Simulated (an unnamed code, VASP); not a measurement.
**Sr: VASP beside the unnamed code**

File INCAR:

```
ALGO = Normal
EDIFF = 1E-6
EDIFFG = -0.002
ENCUT = 600
GGA = PS
IBRION = 2
ISIF = 3
ISMEAR = 0
LASPH = T
LCHARG = F
LREAL = F
LWAVE = F
NELM = 80
NSW = 100
PREC = Accurate
SIGMA = 0.1
```

KPOINTS

```
k-points
0
Gamma
  12 12 12
```

Contents of POSCAR:

```
Sr
1.0
    0.0000000000      2.9577127210      2.9577127210
    2.9577127210      0.0000000000      2.9577127210
    2.9577127210      2.9577127210      0.0000000000
Sr
1
Direct
    0.0000000000      0.0000000000      0.0000000000
```

Input for the unnamed code:

```yaml
crystal:
  lattice:
    - [0.0, 2.957712721, 2.957712721]
    - [2.957712721, 0.0, 2.957712721]
    - [2.957712721, 2.957712721, 0.0]
  atoms:
    - { symbol: Sr, position: [0.0, 0.0, 0.0] }
basis:
  ecutwfc: 420
kpoints:
  mp_grid: { grid: [12, 12, 12] }
hamiltonian:
  xc: pbesol
  pseudopotentials: { kind: paw, paw: { folder: soft_1 } }
scf:
  occupations: { method: gaussian, width: 0.1 }
output:
  forces: true
  stress: true
  eigenvalues: true
  write_density: true
  write_potential: true
  elf: true
  volumetric_format: npy
relax:
  adjacent_minimum: "off"
  f_tol: 0.002
  max_steps: 80
  cell: { stress_tol: 0.02 }
```

Alike in both runs: task relaxation of cell and atoms; functional PBEsol; k mesh 12 × 12 × 12; occupations gaussian, width 0.1 eV; no spin polarisation.

|  | VASP | unnamed code |
| --- | --- | --- |
| version | VASP 6.6.1 | unnamed code |
| potentials or method | VASP PAW PBE potentials, release 64 (Sr_sv) | scalar-relativistic, plane waves, PAW |
| plane-wave cutoff (eV) | 600 | 420 |
| valence electrons in the cell | 10 | 10 |

The unnamed code gave:

* gap on the k mesh at the Fermi level, each at its own relaxed structure (eV): none
* relaxed volume (Å³/atom): 51.79
* relaxed length of the cell vector where the two differ most in proportion (Å): 4.184

**Question.** Which values does VASP return?

**Answer.** gap on the k mesh at the Fermi level, each at its own relaxed structure (eV): none; relaxed volume (Å³/atom): 51.90; relaxed length of the cell vector where the two differ most in proportion (Å): 4.187.

VASP's potentials were made for PBE, not for PBEsol, and the unnamed code warns of the same on its side. A gap of «none» marks a metal or a gap that the smearing closes.

Cost of the runs:

|  | VASP | unnamed code |
| --- | --- | --- |
| wall time | not given | 1.8 s |
| run on | 1 core | 4 threads |
| processor | Intel Xeon 8259CL | Arm Neoverse V2 |
| launch command | `mpirun -np 1 vasp_std > vasp.out` | `dft run input.yaml --threads 4 --pin off --max-ram 10240MiB --backend cpu --events-out ev --progress --plain --runs-dir out` |

Each time is that of a single run on a shared host, so it is rough. The unnamed code's time covers its whole relaxation, of 3 steps. The unnamed code was a development build.
